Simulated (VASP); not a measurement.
Set up this calculation in VASP 6.6.1, as the native input.

- Task: single point
- Functional: PBE
- Potentials or basis: VASP PAW PBE potentials, release 64 (Si, O)
- Cutoff: 520 eV
- k mesh: 4 × 4 × 2
- Occupations: gaussian, width 0.1 eV
- Spin: no spin polarisation
- Dipole correction: no
- Further INCAR settings: ALGO = Normal; EDIFF = 1e-07; NBANDS = 44

The structure of SiO2 lies in POSCAR:

```
SiO2
1.0
    2.5155701627     -2.5158050562     -3.6871333860
    2.5149148837     -2.5139095575      3.6854545557
   -5.0278591435     -5.0270588003     -0.0008128595
Si O
4 8
Direct
   -0.0000201051     -0.0000207678     -0.0000081821
    0.5000469620      0.4999531803      0.4999788051
    0.4999829249      0.9999979741      0.7500023841
    1.0000395297      0.5000125350      0.2500249143
    0.4542705472      0.2038293039      0.5788148777
    0.9542615742      0.7038684197      0.0788655838
    0.7958042281      0.0460642431      0.8291256917
    0.2958892551      0.5460309753      0.3290969675
    0.2957722079      0.0462779106      0.9208529852
    0.7958765292      0.5462628075      0.4209157307
    0.4540463510      0.7038555363      0.6711503728
    0.9540299955      0.2038678822      0.1711798695
```

These files were run (other wordings do the same):

INCAR

```
SYSTEM = SiO2
PREC = Accurate
ENCUT = 520
EDIFF = 1E-7
ISMEAR = 0
SIGMA = 0.1
LREAL = .False.
LASPH = .True.
NELM = 100
ALGO = Normal
ISIF = 2
LWAVE = .False.
LCHARG = .True.
GGA = PE
LELF = .True.
LVHAR = .True.
NBANDS = 44
```

KPOINTS

```
regular mesh
0
Gamma
  4 4 2
  0 0 0
```

Potentials or basis: VASP PAW PBE potentials, release 64 (Si, O).

Command:

```bash
$ cat potpaw_PBE.64/Si/POTCAR potpaw_PBE.64/O/POTCAR > POTCAR
$ mpirun -np 1 vasp_std > vasp.out
```

Results of the run:

```yaml
Pressure: 0.1 GPa
Largest_force: 0.006 eV/Å
Band_gap_on_the_k_mesh: 5.73 eV
```

Caveat: the k points lie up to 0.44 Å⁻¹ apart.

It took 81 s on 1 thread of Intel(R) Xeon(R) 6975P-C (Granite Rapids), on a shared host, peak memory 0.32 GiB.
